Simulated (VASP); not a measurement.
Here is a VASP 6.6.1 calculation.

POSCAR

```
In2O3
1.0
    2.6162397591      1.5104867292      4.6107488901
   -2.6162397591      1.5104867292      4.6107488901
    0.0000000000     -3.0209734584      4.6107488901
In O
4 6
Direct
    0.3570704061      0.3570704061      0.3570704061
    0.1429295939      0.1429295939      0.1429295939
    0.6429295939      0.6429295939      0.6429295939
    0.8570704061      0.8570704061      0.8570704061
    0.5465740402      0.9534259598      0.2500000000
    0.2500000000      0.5465740402      0.9534259598
    0.9534259598      0.2500000000      0.5465740402
    0.4534259598      0.0465740402      0.7500000000
    0.7500000000      0.4534259598      0.0465740402
    0.0465740402      0.7500000000      0.4534259598
```

Contents of INCAR.step1:

```
SYSTEM = In2O3
ALGO     = Normal         ! electronic algorithm
EDIFF    = 1E-4           ! SCF threshold, eV
ENCUT    = 520            ! plane-wave cutoff, eV
GGA      = PE             ! functional
ISMEAR   = 0              ! smearing method
LASPH    = .TRUE.         ! aspherical terms in the spheres
LCHARG   = .FALSE.        ! write CHGCAR
LREAL    = .FALSE.        ! projectors in reciprocal space
LWAVE    = .TRUE.         ! write WAVECAR
NBANDS   = 55             ! bands
NELM     = 100            ! most SCF steps
PREC     = Accurate       ! precision mode
SIGMA    = 0.05           ! smearing width, eV
```

The input INCAR.step2:

```
SYSTEM = In2O3
ALGO     = Normal         ! electronic algorithm
EDIFF    = 1E-6           ! SCF threshold, eV
ENCUT    = 520            ! plane-wave cutoff, eV
ISIF     = 2              ! what is computed and relaxed
ISMEAR   = 0              ! smearing method
ISTART   = 1            
LASPH    = .TRUE.         ! aspherical terms in the spheres
LCHARG   = .TRUE.         ! write CHGCAR
LELF     = .TRUE.         ! ELF
LMIXTAU  = .TRUE.       
LREAL    = .FALSE.        ! projectors in reciprocal space
LVHAR    = .TRUE.       
LWAVE    = .FALSE.        ! write WAVECAR
METAGGA  = R2SCAN         ! meta-GGA
NBANDS   = 55             ! bands
NELM     = 100            ! most SCF steps
PREC     = Accurate       ! precision mode
SIGMA    = 0.05           ! smearing width, eV
```

The input KPOINTS:

```
k-points
0
G
  6 6 6
  0 0 0
```

Potentials or basis: VASP PAW PBE potentials, release 64 (In_d, O).

Launch:

```bash
$ cat potpaw_PBE.64/In_d/POTCAR potpaw_PBE.64/O/POTCAR > POTCAR
$ cp INCAR.step1 INCAR
$ mpirun -np 1 vasp_std > vasp.out
$ cp INCAR.step2 INCAR
$ mpirun -np 1 vasp_std > vasp.out
```

**Question.** Predict the pressure.

**Answer.** 41.6 GPa.

**Question.** Estimate the largest force.

**Answer.** 0.464 eV/Å.

**Question.** Predict the band gap on the k mesh.

**Answer.** 2.83 eV.

Stress tensor (GPa, compression positive):
```
43.54  0.00  0.00
 0.00 43.54  0.00
 0.00  0.00 37.61
```

Caveat: the cell differs from its parent crystal (strain -0.050 along x and y, -0.050 along z); the stress differs along the axes, from 38 to 44 GPa; the PAW data sets were made with another functional, which shifts forces and pressure a little; spin-orbit coupling is left out, which moves the levels of the heavy elements.

Cost: the r2SCAN single point behind this (10 atoms in its input) needed 19 min of wall time on one MPI rank of Intel Xeon 8259CL. The host was shared with other jobs, which can slow a run.
